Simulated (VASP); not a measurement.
# OH2 in VASP: single point with PBE+D3(BJ)

Aim: the single point of OH2 with PBE+D3(BJ).

Everything below comes from runs of VASP 6.6.1. Logs are shortened: lines on timing, memory, paths and dates and some standing lists are left out, and cuts for length are marked.

## Step 1: The cell of the first run

The cell holds a molecule in a box, 3 atoms: a = 6.201 Å, b = 6.201 Å, c = 26.874 Å, α = 90.00°, β = 90.00°, γ = 90.00°.

## Step 2: Single point, PBE+D3(BJ)

The input, INCAR:

```
SYSTEM = H2O
  PREC = Accurate
  ENCUT = 520
  EDIFF = 1E-6
  ISMEAR = 0
  SIGMA = 0.1
  LREAL = .False.
  LASPH = .True.
  NELM = 120
  ALGO = Normal
  ISIF = 2
  LWAVE = .False.
  LCHARG = .False.
  LDIPOL = .True.
  IDIPOL = 3
  DIPOL = 0.5 0.5 0.615
  GGA = PE
  IVDW = 12
  NBANDS = 11
  GGA_COMPAT = .False.
  NELMDL = -8
```

The input, KPOINTS:

```
regular mesh
0
Gamma
  3 3 1
  0 0 0
```

The input, POSCAR:

```
H2O
1.0
    6.2014901195      0.0000000000      0.0000000000
    0.0000000000      6.2014901195      0.0000000000
    0.0000000000      0.0000000000     26.8736371149
O H
1 2
Direct
    0.8028579761      0.3057740197      0.6125415733
    0.8937819235      0.3948467645      0.5879983741
    0.8556426726      0.3402074765      0.6455216026
```

Potentials or basis: VASP PAW PBE potentials, release 64 (O, H).

Command:

```
$ cat potpaw_PBE.64/O/POTCAR potpaw_PBE.64/H/POTCAR > POTCAR
$ mpirun -np 1 vasp_std > vasp.out
```

OUTCAR:

```text
SYSTEM = H2O
   PREC = Accurate
   ENCUT = 520
   EDIFF = 1E-6
   ISMEAR = 0
   LREAL = .False.
   LASPH = .True.
   NELM = 120
   ISIF = 2
   GGA = PE
   IVDW = 12
   NELMDL = -8
 IVDW          = 12

 ion  position               nearest neighbor table
   1  0.803  0.306  0.613-   3 0.97   2 1.03
   2  0.894  0.395  0.588-   1 1.03
   3  0.856  0.340  0.646-   1 0.97

  LATTYP: Found a simple tetragonal cell.
 ALAT       =     6.2014901195
 C/A-ratio  =     4.3334160979

  Lattice vectors:

 A1 = (   6.2014901195,   0.0000000000,   0.0000000000)
 A2 = (   0.0000000000,   6.2014901195,   0.0000000000)
 A3 = (   0.0000000000,   0.0000000000,  26.8736371149)

Analysis of symmetry for initial positions (statically):
=====================================================================
 Subroutine PRICEL returns:
 Original cell was already a primitive cell.

 Routine SETGRP: Setting up the symmetry group for a
 simple tetragonal supercell.

 Subroutine GETGRP returns: Found  1 space group operations
 (whereof  1 operations were pure point group operations)
 out of a pool of 16 trial point group operations.

The static configuration has the point symmetry C_1 .

Analysis of symmetry for dynamics (positions and initial velocities):
=====================================================================
 Subroutine PRICEL returns:
 Original cell was already a primitive cell.

 Routine SETGRP: Setting up the symmetry group for a
 simple tetragonal supercell.

 Subroutine GETGRP returns: Found  1 space group operations
 (whereof  1 operations were pure point group operations)
 out of a pool of 16 trial point group operations.

The dynamic configuration has the point symmetry C_1 .

 Subroutine INISYM returns: Found  1 space group operations
 (whereof  1 operations are pure point group operations),
 and found     1 'primitive' translations

----------------------------------------------------------------------------------------

                                     Primitive cell

  volume of cell :    1033.5192

  direct lattice vectors                    reciprocal lattice vectors
     6.201490119  0.000000000  0.000000000     0.161251567  0.000000000  0.000000000
     0.000000000  6.201490119  0.000000000     0.000000000  0.161251567  0.000000000
     0.000000000  0.000000000 26.873637115     0.000000000  0.000000000  0.037211189

  length of vectors
     6.201490119  6.201490119 26.873637115     0.161251567  0.161251567  0.037211189

  position of ions in fractional coordinates (direct lattice)
     0.802857976  0.305774020  0.612541573
     0.893781924  0.394846765  0.587998374
     0.855642673  0.340207476  0.645521603

  ion indices of the primitive-cell ions
   primitive index   ion index
                 1           1
                 2           2
                 3           3

----------------------------------------------------------------------------------------

 KPOINTS: regular mesh

Automatic generation of k-mesh.
 Grid dimensions read from file:
 generate k-points for:    3    3    1

 Generating k-lattice:

  Cartesian coordinates                     Fractional coordinates (reciprocal lattice)
     0.053750522  0.000000000  0.000000000     0.333333333  0.000000000  0.000000000
     0.000000000  0.053750522  0.000000000     0.000000000  0.333333333  0.000000000
     0.000000000  0.000000000  0.037211189     0.000000000  0.000000000  1.000000000

  Length of vectors
     0.053750522  0.053750522  0.037211189

  Shift w.r.t. Gamma in fractional coordinates (k-lattice)
     0.000000000  0.000000000  0.000000000

 Subroutine IBZKPT returns following result:
 ===========================================

 Found      5 irreducible k-points:

 Following reciprocal coordinates:
            Coordinates               Weight
  0.000000  0.000000  0.000000      1.000000
  0.333333  0.000000  0.000000      2.000000
  0.000000  0.333333  0.000000      2.000000
  0.333333  0.333333  0.000000      2.000000
 -0.333333  0.333333  0.000000      2.000000
   k-points           NKPTS =      5   k-points in BZ     NKDIM =      5   number of bands    NBANDS=     11
   number of dos      NEDOS =    301   number of ions     NIONS =      3
   total plane-waves  NPLWV = 460800
   dimension x,y,z NGX =    48 NGY =   48 NGZ =  200
   dimension x,y,z NGXF=    96 NGYF=   96 NGZF=  400
   ions per type =               1   2
   NGX,Y,Z   is equivalent  to a cutoff of  12.87, 12.87, 12.37 a.u.
   NGXF,Y,Z  is equivalent  to a cutoff of  25.74, 25.74, 24.74 a.u.
 SYSTEM =  H2O
   PREC   = accura    normal or accurate (medium, high low for compatibility)
   ISTART =      0    job   : 0-new  1-cont  2-samecut
   ICHARG =      2    charge: 1-file 2-atom 10-const
   ISPIN  =      1    spin polarized calculation?
   LNONCOLLINEAR =      F non collinear calculations
   LSORBIT =      F    spin-orbit coupling
   LASPH  =      T    aspherical Exc in radial PAW
   ENCUT  =  520.0 eV  38.22 Ry    6.18 a.u.  11.53 11.53 49.97*2*pi/ulx,y,z
   NELM   =    120;   NELMIN=  2; NELMDL= -8     # of ELM steps
   EDIFF  = 0.1E-05   stopping-criterion for ELM
   LREAL  =      F    real-space projection
   EDIFFG = 0.1E-04   stopping-criterion for IOM
   NSW    =      0    number of steps for IOM
   IBRION =     -1    ionic relax: 0-MD 1-quasi-New 2-CG
   NFREE  =      0    steps in history (QN), initial steepest desc. (CG)
   ISIF   =      2    stress and relaxation
   ISYM   =      2    0-nonsym 1-usesym 2-fastsym
   POTIM  = 0.5000    time-step for ionic-motion
   TEBEG  =    0.0;   TEEND  =   0.0 temperature during run
   PSTRESS=    0.0 pullay stress
   NELECT =       8.0000    total number of electrons
   NUPDOWN=      -1.0000    fix difference up-down
   EMIN   =  10.00;   EMAX   =-10.00  energy-range for DOS
   EFERMI =   0.00;   METHOD = LEGACY
   ISMEAR =     0;   SIGMA  =   0.10  broadening in eV -4-tet -1-fermi 0-gaus
   EFERMI_NEDOS =   21; number of points for ismear=-14 and -15
   IALGO  =     38    algorithm
   IMIX   =      4    mixing-type and parameters
     AMIX     =   0.40;   BMIX     =  1.00
     AMIX_MAG =   1.60;   BMIX_MAG =  1.00
  volume/ion in A,a.u.               =     344.51      2324.84
  Fermi-wavevector in a.u.,A,eV,Ry     =   0.323841  0.611971  1.426885  0.104873
  Thomas-Fermi vector in A             =   1.213444
   LORBIT       =      0    0 simple, 1 ext, 2 COOP (PROOUT), +10 PAW based schemes
   GGA     = PE    functional components
   LHFCALC =     F    Hartree Fock is set to
   AEXX    =    0.0000 exact exchange contribution
   IVDW    =    12    specifies the selected vdW correction
   LEPSILON=     F    determine dielectric tensor
   LRPA    =     F    only Hartree local field effects (RPA)
 non-spin polarized calculation
 Gauss-broadening in eV      SIGMA  =   0.10
  energy-cutoff  :      520.00
  volume of cell :     1033.52
 maximum number of plane-waves:     27911
 NGX is ok and might be reduce to    48

 number of electron       7.9999998 magnetization

 dipolmoment           0.000000      0.000000     -0.072418 electrons x Angstroem

 Free energy of the ion-electron system (eV)
  ---------------------------------------------------
  ext. energy  EPLUGINS =         0.00000000
  ---------------------------------------------------
  free energy    TOTEN  =       -14.16990589 eV

  energy without entropy =      -14.16990589  energy(sigma->0) =      -14.16990589

 E-fermi :  -6.4303     XC(G=0):  -0.4959

 val. band max:       -6.9295398602   @ k =   0.0000   0.0000   0.0000
 cond. band min:      -1.2625297776   @ k =   0.0000   0.0000   0.0000
 fundamental gap:      5.6670100827
 Fermi energy:        -6.4302864632

 k-point     1 :       0.0000    0.0000    0.0000
  band No.  band energies     occupation
      1     -24.7669      2.00000
      2     -12.7135      2.00000
      3      -8.9206      2.00000
      4      -6.9295      2.00000
      5      -1.2625      0.00000
      6      -0.0757      0.00000
      7       0.1005      0.00000
      8       0.5459      0.00000
      9       0.6470      0.00000
     10       1.4857      0.00000
     11       1.6377      0.00000

 k-point     2 :       0.3333    0.0000    0.0000
  band No.  band energies     occupation
      1     -24.7669      2.00000
      2     -12.7133      2.00000
      3      -8.9238      2.00000
      4      -6.9338      2.00000
      5      -0.9330      0.00000
      6       0.3208      0.00000
      7       0.5138      0.00000
      8       0.8446      0.00000
      9       0.9553      0.00000
     10       1.1479      0.00000
     11       1.6106      0.00000

 k-point     3 :       0.0000    0.3333    0.0000
  band No.  band energies     occupation
      1     -24.7669      2.00000
      2     -12.7134      2.00000
      3      -8.9228      2.00000
      4      -6.9352      2.00000
      5      -0.9332      0.00000
      6       0.3201      0.00000
      7       0.5133      0.00000
      8       0.8319      0.00000
      9       0.9632      0.00000
     10       1.1427      0.00000
     11       1.6149      0.00000

 k-point     4 :       0.3333    0.3333    0.0000
  band No.  band energies     occupation
      1     -24.7668      2.00000
      2     -12.7132      2.00000
      3      -8.9260      2.00000
      4      -6.9390      2.00000
      5      -0.6237      0.00000
      6       0.6706      0.00000
      7       0.9188      0.00000
      8       1.0962      0.00000
      9       1.3475      0.00000
     10       1.4772      0.00000
     11       1.5799      0.00000

 k-point     5 :      -0.3333    0.3333    0.0000
  band No.  band energies     occupation
      1     -24.7668      2.00000
      2     -12.7132      2.00000
      3      -8.9259      2.00000
      4      -6.9393      2.00000
      5      -0.6362      0.00000
      6       0.6993      0.00000
      7       0.9227      0.00000
      8       1.1213      0.00000
      9       1.3098      0.00000
     10       1.5074      0.00000
     11       1.5894      0.00000

------------------------ aborting loop because EDIFF is reached ----------------------------------------

 vacuum level on the upper side and lower side of the slab       (xc-potential included)        -0.172         0.162

 Edisp (eV)   -0.01095

 E8    (eV) :    -0.0024

  FORCE on cell =-STRESS in cart. coord.  units (eV):
  Direction    XX          YY          ZZ          XY          YZ          ZX
  --------------------------------------------------------------------------------------
  -------------------------------------------------------------------------------------
  Total      -0.67841    -0.68764    -1.14886    -0.59192     0.94231     0.96900
  in kB      -1.05168    -1.06599    -1.78098    -0.91761     1.46078     1.50215
  external pressure =       -1.30 kB  Pullay stress =        0.00 kB

 VOLUME and BASIS-vectors are now :
 -----------------------------------------------------------------------------
  energy-cutoff  :      520.00
  volume of cell :     1033.52
      direct lattice vectors                 reciprocal lattice vectors
     6.201490119  0.000000000  0.000000000     0.161251567  0.000000000  0.000000000
     0.000000000  6.201490119  0.000000000     0.000000000  0.161251567  0.000000000
     0.000000000  0.000000000 26.873637115     0.000000000  0.000000000  0.037211189

 POSITION                                       TOTAL-FORCE (eV/Angst)
 -----------------------------------------------------------------------------------
      4.97892      1.89625     16.46122         0.952997      0.985892     -1.705692
      5.54278      2.44864     15.80165        -1.172743     -1.174635      1.686358
      5.30626      2.10979     17.34751         0.219746      0.188743      0.019333
 -----------------------------------------------------------------------------------
    total drift:                               -0.000258     -0.000258      0.000292

  FREE ENERGIE OF THE ION-ELECTRON SYSTEM (eV)
  ---------------------------------------------------
  free  energy   TOTEN  =       -14.1808528783 eV

  energy  without entropy=      -14.1808528783  energy(sigma->0) =      -14.18085288

 vacuum level on the upper side and lower side of the slab        -0.119         0.221
```

Run time: 5.3 min. Hardware: 1 thread of Intel Xeon 8481C, shared host; peak memory 0.86 GiB.

Results:

```yaml
Free_energy: -14.1809 eV
Largest_force: 2.366 eV/Å
Gap_between_the_frontier_levels: 5.67 eV
Dispersion_energy_per_atom: -0.004 eV
```

Forces in eV/Å, atoms in the order of the input:
```
O    0.953  0.986 -1.706
H   -1.173 -1.175  1.686
H    0.220  0.189  0.019
```
